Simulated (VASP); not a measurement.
A run of VASP 6.6.1:

File POSCAR:

```
Al3Ni5
1.0
    3.2911158232     -3.6961122131      0.0000000000
    3.2911158232      3.6961122131      0.0000000000
    0.0000000000      0.0000000000      3.7283121486
Al Ni
3 5
Direct
    0.5000000000      0.5000000000      0.0000000000
    0.7792699098      0.2207300902      0.5000000000
    0.2207300902      0.7792699098      0.5000000000
    0.0000000000      0.0000000000      0.0000000000
    0.0000000000      0.5000000000      0.0000000000
    0.5000000000      0.0000000000      0.0000000000
    0.2764619654      0.2764619654      0.5000000000
    0.7235380346      0.7235380346      0.5000000000
```

INCAR.step1

```
SYSTEM = Al3Ni5
PREC     = Accurate       ! precision mode
ENCUT    = 520            ! plane-wave cutoff, eV
ISMEAR   = 0              ! smearing method
SIGMA    = 0.1            ! smearing width, eV
LREAL    = .False.        ! projectors in reciprocal space
LASPH    = .True.         ! aspherical terms in the spheres
NELM     = 60             ! most SCF steps
NBANDS   = 40             ! bands
GGA      = PE             ! functional
ALGO     = Normal         ! electronic algorithm
EDIFF    = 1E-4           ! SCF threshold, eV
LWAVE    = .True.         ! write WAVECAR
LCHARG   = .False.        ! write CHGCAR
```

The input INCAR.step2:

```
SYSTEM = Al3Ni5
PREC     = Accurate       ! precision mode
ENCUT    = 520            ! plane-wave cutoff, eV
EDIFF    = 1E-7           ! SCF threshold, eV
ISMEAR   = 0              ! smearing method
SIGMA    = 0.1            ! smearing width, eV
LREAL    = .False.        ! projectors in reciprocal space
LASPH    = .True.         ! aspherical terms in the spheres
NELM     = 60             ! most SCF steps
ALGO     = Normal         ! electronic algorithm
ISIF     = 2              ! what is computed and relaxed
LWAVE    = .False.        ! write WAVECAR
LCHARG   = .False.        ! write CHGCAR
METAGGA  = R2SCAN         ! meta-GGA
LMIXTAU  = .True.       
NBANDS   = 40             ! bands
ISTART   = 1
```

File KPOINTS:

```
Automatic mesh
0
Gamma
  8 8 10
  0 0 0
```

Potentials or basis: VASP PAW PBE potentials, release 64 (Al, Ni).

The run is started by

```console
$ cat potpaw_PBE.64/Al/POTCAR potpaw_PBE.64/Ni/POTCAR > POTCAR
$ cp INCAR.step1 INCAR
$ mpirun -np 1 vasp_std > vasp.out
$ cp INCAR.step2 INCAR
$ mpirun -np 1 vasp_std > vasp.out
```

Hardware: 1 thread of Intel Xeon 8259CL, with other jobs on the host.

Task: How long does it take, and how much memory?

Result: Run time: 38 min on 1 thread of Intel Xeon 8259CL (shared host), peak memory 0.46 GiB. Counts: k points 126.
